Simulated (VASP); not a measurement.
# BeH2 (I4/mmm) in VASP: further runs

BeH2 is run at these levels: PBE; tasks: relaxation of cell and atoms.

Everything below comes from runs of VASP 6.6.1. Logs are shortened: lines on timing, memory, paths and dates and some standing lists are left out, and cuts for length are marked.

## (1) The cell of the first run

It takes space group I4/mmm (No. 139, tetragonal). Conventional cell: a = 2.283 Å, b = 2.283 Å, c = 7.901 Å, α = 90.00°, β = 90.00°, γ = 90.00°. Be (site symmetry 4/mmm) has 8 H at 1.96 Å and 4 Be at 2.28 Å within 2.6 Å. H (site symmetry 4mm) has 4 Be at 1.96 Å and 9 H at 2.24 to 2.35 Å within 2.6 Å.

The cell was built from a structure type or drawn by symmetry, and may not be a known phase.

## (2) Relaxation of cell and atoms, PBE

INCAR reads:

```
SYSTEM = BeH2
ALGO = Normal ; EDIFF = 1E-7
EDIFFG = -0.08 ; ENCUT = 600
GGA = PE ; GGA_COMPAT = .FALSE.
IBRION = 2 ; ISIF = 3
ISMEAR = 0 ; LASPH = .TRUE.
LCHARG = .FALSE. ; LREAL = .FALSE.
LWAVE = .FALSE. ; NELM = 120
NELMIN = 4 ; NSW = 36
PREC = Accurate ; SIGMA = 0.15
```

KPOINTS reads:

```
k-points
0
G
  8 8 8
  0 0 0
```

POSCAR reads:

```
BeH2
1.0
   -1.1416143500      1.1416143500      3.9502884800
    1.1416143500     -1.1416143500      3.9502884800
    1.1416143500      1.1416143500     -3.9502884800
Be H
1 2
Direct
    0.0000000000      0.0000000000      0.0000000000
    0.3582315400      0.3582315400      0.0000000000
    0.6417684600      0.6417684600      0.0000000000
```

Potentials or basis: VASP PAW PBE potentials, release 64 (Be, H).

On the command line:

```console
> cat potpaw_PBE.64/Be/POTCAR potpaw_PBE.64/H/POTCAR > POTCAR
> mpirun -np 1 vasp_std > vasp.out
```

OUTCAR:

```text
SYSTEM = BeH2
   EDIFF = 1E-7
   EDIFFG = -0.08
   ENCUT = 600
   GGA = PE
   IBRION = 2
   ISIF = 3
   ISMEAR = 0
   LASPH = .TRUE.
   LREAL = .FALSE.
   NELM = 120
   NELMIN = 4
   NSW = 36
   PREC = Accurate

 ion  position               nearest neighbor table
   1  0.000  0.000  0.000-
   2  0.358  0.358  0.000-
   3  0.642  0.642  0.000-

  LATTYP: Found a body centered tetragonal cell.
 ALAT       =     2.2832287000
 C/A-ratio  =     3.4602652638

  Lattice vectors:

 A1 = (  -1.1416143500,   1.1416143500,   3.9502884800)
 A2 = (   1.1416143500,  -1.1416143500,   3.9502884800)
 A3 = (   1.1416143500,   1.1416143500,  -3.9502884800)

Analysis of symmetry for initial positions (statically):
=====================================================================
 Subroutine PRICEL returns:
 Original cell was already a primitive cell.

 Routine SETGRP: Setting up the symmetry group for a
 body centered tetragonal supercell.

 Subroutine GETGRP returns: Found 16 space group operations
 (whereof 16 operations were pure point group operations)
 out of a pool of 16 trial point group operations.

The static configuration has the point symmetry D_4h.

Analysis of symmetry for dynamics (positions and initial velocities):
=====================================================================
 Subroutine PRICEL returns:
 Original cell was already a primitive cell.

 Routine SETGRP: Setting up the symmetry group for a
 body centered tetragonal supercell.

 Subroutine GETGRP returns: Found 16 space group operations
 (whereof 16 operations were pure point group operations)
 out of a pool of 16 trial point group operations.

The dynamic configuration has the point symmetry D_4h.

 Subroutine INISYM returns: Found 16 space group operations
 (whereof 16 operations are pure point group operations),
 and found     1 'primitive' translations

----------------------------------------------------------------------------------------

                                     Primitive cell

  volume of cell :      20.5934

  direct lattice vectors                    reciprocal lattice vectors
    -1.141614350  1.141614350  3.950288480     0.000000000  0.437976275  0.126573034
     1.141614350 -1.141614350  3.950288480     0.437976275  0.000000000  0.126573034
     1.141614350  1.141614350 -3.950288480     0.437976275  0.437976275  0.000000000

  length of vectors
     4.267475334  4.267475334  4.267475334     0.455899057  0.455899057  0.619391987

  position of ions in fractional coordinates (direct lattice)
     0.000000000  0.000000000  0.000000000
     0.358231540  0.358231540  0.000000000
     0.641768460  0.641768460  0.000000000

  ion indices of the primitive-cell ions
   primitive index   ion index
                 1           1
                 2           2
                 3           3

----------------------------------------------------------------------------------------

 KPOINTS: k-points

Automatic generation of k-mesh.
 Grid dimensions read from file:
 generate k-points for:    8    8    8

 Generating k-lattice:

  Cartesian coordinates                     Fractional coordinates (reciprocal lattice)
     0.000000000  0.054747034  0.015821629     0.125000000  0.000000000  0.000000000
     0.054747034  0.000000000  0.015821629     0.000000000  0.125000000  0.000000000
     0.054747034  0.054747034  0.000000000     0.000000000  0.000000000  0.125000000

  Length of vectors
     0.056987382  0.056987382  0.077423998

  Shift w.r.t. Gamma in fractional coordinates (k-lattice)
     0.000000000  0.000000000  0.000000000

 Subroutine IBZKPT returns following result:
 ===========================================

 Found     59 irreducible k-points:

 Following reciprocal coordinates:
            Coordinates               Weight
  0.000000  0.000000  0.000000      1.000000
  0.125000  0.000000  0.000000      8.000000
  0.250000  0.000000  0.000000      8.000000
  0.375000  0.000000  0.000000      8.000000
  0.500000  0.000000  0.000000      4.000000
  0.125000  0.125000  0.000000      8.000000
[... 16 lines left out ...]
  0.250000  0.125000  0.125000     16.000000
  0.375000  0.125000  0.125000      8.000000
 [... further k-points ...]
   k-points           NKPTS =     59   k-points in BZ     NKDIM =     59   number of bands    NBANDS=      6
   number of dos      NEDOS =    301   number of ions     NIONS =      3
   total plane-waves  NPLWV =  46656
   dimension x,y,z NGX =    36 NGY =   36 NGZ =   36
   dimension x,y,z NGXF=    72 NGYF=   72 NGZF=   72
   ions per type =               1   2
   NGX,Y,Z   is equivalent  to a cutoff of  14.02, 14.02, 14.02 a.u.
   NGXF,Y,Z  is equivalent  to a cutoff of  28.05, 28.05, 28.05 a.u.
 SYSTEM =  BeH2
   PREC   = accura    normal or accurate (medium, high low for compatibility)
   ISTART =      0    job   : 0-new  1-cont  2-samecut
   ICHARG =      2    charge: 1-file 2-atom 10-const
   ISPIN  =      1    spin polarized calculation?
   LNONCOLLINEAR =      F non collinear calculations
   LSORBIT =      F    spin-orbit coupling
   LASPH  =      T    aspherical Exc in radial PAW
   ENCUT  =  600.0 eV  44.10 Ry    6.64 a.u.   8.52  8.52  8.52*2*pi/ulx,y,z
   NELM   =    120;   NELMIN=  4; NELMDL= -5     # of ELM steps
   EDIFF  = 0.1E-06   stopping-criterion for ELM
   LREAL  =      F    real-space projection
   EDIFFG = -.8E-01   stopping-criterion for IOM
   NSW    =     36    number of steps for IOM
   IBRION =      2    ionic relax: 0-MD 1-quasi-New 2-CG
   NFREE  =      1    steps in history (QN), initial steepest desc. (CG)
   ISIF   =      3    stress and relaxation
   ISYM   =      2    0-nonsym 1-usesym 2-fastsym
   POTIM  = 0.5000    time-step for ionic-motion
   TEBEG  =    0.0;   TEEND  =   0.0 temperature during run
   PSTRESS=    0.0 pullay stress
   NELECT =       4.0000    total number of electrons
   NUPDOWN=      -1.0000    fix difference up-down
   EMIN   =  10.00;   EMAX   =-10.00  energy-range for DOS
   EFERMI =   0.00;   METHOD = LEGACY
   ISMEAR =     0;   SIGMA  =   0.15  broadening in eV -4-tet -1-fermi 0-gaus
   EFERMI_NEDOS =   21; number of points for ismear=-14 and -15
   IALGO  =     38    algorithm
   IMIX   =      4    mixing-type and parameters
     AMIX     =   0.40;   BMIX     =  1.00
     AMIX_MAG =   1.60;   BMIX_MAG =  1.00
  volume/ion in A,a.u.               =       6.86        46.32
  Fermi-wavevector in a.u.,A,eV,Ry     =   0.948096  1.791642 12.230085  0.898886
  Thomas-Fermi vector in A             =   2.076252
   LORBIT       =      0    0 simple, 1 ext, 2 COOP (PROOUT), +10 PAW based schemes
   GGA     = PE    functional components
   LHFCALC =     F    Hartree Fock is set to
   AEXX    =    0.0000 exact exchange contribution
   IVDW    =     0    specifies the selected vdW correction
   LEPSILON=     F    determine dielectric tensor
   LRPA    =     F    only Hartree local field effects (RPA)
 conjugate gradient relaxation of ions
 non-spin polarized calculation
 Gauss-broadening in eV      SIGMA  =   0.15
  energy-cutoff  :      600.00
  volume of cell :       20.59
 maximum number of plane-waves:       710
 NGX is ok and might be reduce to    36
   NGX = 17   NGY = 17   NGZ = 17

--------------------------------------- Ionic step        1  -------------------------------------------

 number of electron       4.0000000 magnetization

 Free energy of the ion-electron system (eV)
  ---------------------------------------------------
  ext. energy  EPLUGINS =         0.00000000
  ---------------------------------------------------
  free energy    TOTEN  =        -8.31010324 eV

  energy without entropy =       -8.30581662  energy(sigma->0) =       -8.30795993

------------------------ aborting loop because EDIFF is reached ----------------------------------------

  FORCE on cell =-STRESS in cart. coord.  units (eV):
  Direction    XX          YY          ZZ          XY          YZ          ZX
  --------------------------------------------------------------------------------------
  -------------------------------------------------------------------------------------
  Total       -2.1556523     -2.1556523     -1.3172736      0.0000000     -0.0000000      0.0000000
  in kB     -167.7110375   -167.7110375   -102.4846771      0.0000000     -0.0000000      0.0000000
  external PRESSURE =    -145.9689174 kB  Pullay stress =       0.0000000 kB

 VOLUME and BASIS-vectors are now :
 -----------------------------------------------------------------------------
  energy-cutoff  :      600.00
  volume of cell :       20.59
      direct lattice vectors                 reciprocal lattice vectors
    -1.141614350  1.141614350  3.950288480     0.000000000  0.437976275  0.126573034
     1.141614350 -1.141614350  3.950288480     0.437976275  0.000000000  0.126573034
     1.141614350  1.141614350 -3.950288480     0.437976275  0.437976275  0.000000000

 POSITION                                       TOTAL-FORCE (eV/Angst)
 -----------------------------------------------------------------------------------
      0.00000      0.00000      0.00000         0.000000      0.000000      0.000000
      0.00000      0.00000      2.83024        -0.000000     -0.000000      0.707530
      0.00000      0.00000      5.07034         0.000000      0.000000     -0.707530
 -----------------------------------------------------------------------------------
    total drift:                               -0.000000     -0.000000      0.000000

  FREE ENERGIE OF THE ION-ELECTRON SYSTEM (eV)
  ---------------------------------------------------
  free  energy   TOTEN  =        -8.3101032364 eV

  energy  without entropy=       -8.3058166183  energy(sigma->0) =       -8.30795993

--------------------------------------- Ionic step        2  -------------------------------------------

 number of electron       4.0000000 magnetization

 E-fermi :   3.2542     XC(G=0):  -9.4686

 val. band max:        3.1726203192   @ k =   0.5000   0.1250   0.0000
 cond. band min:       3.4091961124   @ k =   0.3750   0.2500   0.1250
 fundamental gap:      0.2365757932
 Fermi energy:         3.2541798038

 k-point     1 :       0.0000    0.0000    0.0000
  band No.  band energies     occupation
      1      -8.7079      2.00000
      2      -2.3009      2.00000
      3       4.6921      0.00000
      4      16.1477      0.00000
      5      16.1477      0.00000
      6      17.0204      0.00000

 k-point     2 :       0.1250    0.0000    0.0000
  band No.  band energies     occupation
      1      -8.2975      2.00000
      2      -2.0084      2.00000
      3       5.2412      0.00000
      4      12.8186      0.00000
      5      15.2828      0.00000
      6      16.5188      0.00000
[... 220 lines left out ...]
 POSITION                                       TOTAL-FORCE (eV/Angst)
 -----------------------------------------------------------------------------------
      0.00000      0.00000      0.00000         0.000000      0.000000      0.000000
      1.10204      1.10204     -1.06292         0.000000      0.000000      0.429028
      0.00000      0.00000      4.92953        -0.000000     -0.000000     -0.429028
 -----------------------------------------------------------------------------------
    total drift:                                0.000000     -0.000000      0.000000

  FREE ENERGIE OF THE ION-ELECTRON SYSTEM (eV)
  ---------------------------------------------------
  free  energy   TOTEN  =        -8.4917792007 eV

  energy  without entropy=       -8.4873526865  energy(sigma->0) =       -8.48956594

--------------------------------------- Ionic step        3  -------------------------------------------

 number of electron       4.0000000 magnetization

 Free energy of the ion-electron system (eV)
  ---------------------------------------------------
  ext. energy  EPLUGINS =         0.00000000
  ---------------------------------------------------
  free energy    TOTEN  =        -8.56811808 eV

  energy without entropy =       -8.56305765  energy(sigma->0) =       -8.56558787

 E-fermi :   3.9486     XC(G=0):  -9.7305

 val. band max:        3.8830973516   @ k =   0.5000   0.1250   0.0000
 cond. band min:       4.0755656500   @ k =   0.3750   0.2500   0.1250
 fundamental gap:      0.1924682984
 Fermi energy:         3.9486210080

 k-point     1 :       0.0000    0.0000    0.0000
  band No.  band energies     occupation
      1      -8.8848      2.00000
      2      -2.2914      2.00000
      3       5.3891      0.00000
      4      17.7775      0.00000
      5      17.7775      0.00000
      6      19.0964      0.00000

 k-point     2 :       0.1250    0.0000    0.0000
  band No.  band energies     occupation
      1      -8.4545      2.00000
      2      -1.9593      2.00000
      3       5.9575      0.00000
      4      14.1905      0.00000
      5      17.1082      0.00000
      6      18.1853      0.00000
[... 220 lines left out ...]
 POSITION                                       TOTAL-FORCE (eV/Angst)
 -----------------------------------------------------------------------------------
      0.00000      0.00000      0.00000        -0.000000     -0.000000      0.000000
      0.00000      0.00000      2.77737        -0.000000     -0.000000      0.075192
      0.00000      0.00000      4.79424         0.000000      0.000000     -0.075192
 -----------------------------------------------------------------------------------
    total drift:                               -0.000000     -0.000000      0.000000

  FREE ENERGIE OF THE ION-ELECTRON SYSTEM (eV)
  ---------------------------------------------------
  free  energy   TOTEN  =        -8.5681180841 eV

  energy  without entropy=       -8.5630576542  energy(sigma->0) =       -8.56558787

 reached required accuracy - stopping structural energy minimisation
```

Run time: 63 s. Hardware: 1 thread of Intel Xeon 8259CL, shared host; peak memory 0.21 GiB.

Results:

* Free energy: -8.5681 eV
* Relaxed volume: 5.71 Å³/atom
* Relaxed cell: a = 4.074 Å, b = 4.074 Å, c = 4.074 Å, α = 149.72°, β = 149.72°, γ = 43.35°
* Space group after relaxing (to 0.1 Å): I4/mmm (No. 139)
* Energy gained by relaxing: 86.0 meV/atom
* Ionic steps: 3
* Pressure after relaxing: -1.0 GPa
* Largest force after relaxing: 0.075 eV/Å
* Band gap on the k mesh: zero (bands 2 and 3 overlap by 1.89 eV)

Forces on the atoms (eV/Å):
```
Be   0.000  0.000  0.000
H    0.000  0.000  0.075
H    0.000  0.000 -0.075
```

Step by step:
```csv
step,energy change (eV),largest force (eV/Å),pressure (GPa),volume (Å³)
1,0.0000,0.7075,-14.60,20.59
2,-0.1817,0.4290,-9.03,18.78
3,-0.2580,0.0752,-1.05,17.14
```

Final structure:
```xyz
3
Lattice="-1.0638 1.0638 3.7858 1.0638 -1.0638 3.7858 1.0638 1.0638 -3.7858" Properties=species:S:1:pos:R:3 pbc="T T T"
Be    0.0000    0.0000    0.0000
H     0.0000    0.0000    2.7774
H     0.0000    0.0000    4.7942
```

Levels at points of the mesh, in eV from the Fermi level:
| k point | band 1 | band 2 | band 3 | band 4 | band 5 | band 6 |
| --- | --- | --- | --- | --- | --- | --- |
| (0.00, 0.00, 0.00) | -12.83 | -6.24 | 1.44 | 13.83 | 13.83 | 15.15 |
| (0.50, 0.00, 0.00) | -8.20 | -2.59 | -0.13 | 1.86 | 8.33 | 14.30 |
| (0.50, 0.50, 0.00) | -1.34 | 0.35 | 0.70 | 2.20 | 8.91 | 9.84 |
| (0.50, 0.50, 0.50) | -11.48 | -9.55 | 9.86 | 9.86 | 13.62 | 13.62 |

Caveat: the volume moved by over 15 % at a fixed basis, so the end points are rough; the relaxation stopped at a loose force limit of 0.08 eV/Å, so its end isn't a converged minimum.

[end of part 1 of 2]
